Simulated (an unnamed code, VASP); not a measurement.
# Fe2Co3: VASP beside the unnamed code

```
CELL_PARAMETERS angstrom
2.49374 0.00000 0.00000
-1.24687 2.15964 0.00000
0.00000 0.00000 21.01834
ATOMIC_POSITIONS crystal
Fe 0.33333 0.66667 0.00000
Fe 0.66667 0.33333 0.29824
Fe 0.66667 0.33333 0.50000
Fe 0.66667 0.33333 0.70176
Co 0.33333 0.66667 0.19686
Co 0.33333 0.66667 0.39926
Co 0.33333 0.66667 0.60074
Co 0.33333 0.66667 0.80314
Co 0.66667 0.33333 0.10145
Co 0.66667 0.33333 0.89855
```

Alike in both runs: functional PBE; k mesh 6 × 6 × 1; occupations gaussian, width 0.1 eV; collinear spin.

The unnamed code relaxed the structure, and its values are those at the end. VASP's run is a single point on that final structure, the one shown.

```csv
,VASP,unnamed code
version,VASP 6.6.1,unnamed code
potentials or method,"VASP PAW PBE potentials, release 64 (Fe, Co)","scalar-relativistic, plane waves, PAW"
plane-wave cutoff (eV),520,420
valence electrons in the cell,86,166
```

VASP gave:

| Quantity | Value |
| --- | --- |
| gap on the k mesh at the Fermi level (eV) | none |
| pressure (GPa) | -0.4 |
| rms of the force components (eV/Å) | 0.006 |
| net moment per atom (μB) | 2.01 |
| size of the moment on the site where the two differ most (μB) | 1.69 |

What did the unnamed code give for the same quantities?

gap on the k mesh at the Fermi level (eV): none; pressure (GPa): -0.1; rms of the force components (eV/Å): 0.003; net moment per atom (μB): 2.01; size of the moment on the site where the two differ most (μB): 1.78.

Site moments also hang on the region over which each program counts them. A gap of «none» marks a metal or a gap that the smearing closes. VASP's potentials hold 86 valence electrons a cell and the unnamed code's 166, so a difference there can come from the potentials and not from the codes.

The k mesh is coarse, so the values compare programs but aren't converged. Noted on VASP's run: too few bands were computed for a metal, which touches its energy and stress.

Cost of the runs:

- unnamed code: 93 s of wall time on 4 threads of an Intel Xeon at 2.7 GHz, started by `dft run input.yaml --threads 4 --pin off --max-ram 8192MiB --backend cpu --events-out ev --progress --plain --runs-dir out`.

Each run was timed once on a host shared with other jobs, which can slow it. The unnamed code's time covers its whole relaxation, of 8 steps. The unnamed code was a development build.
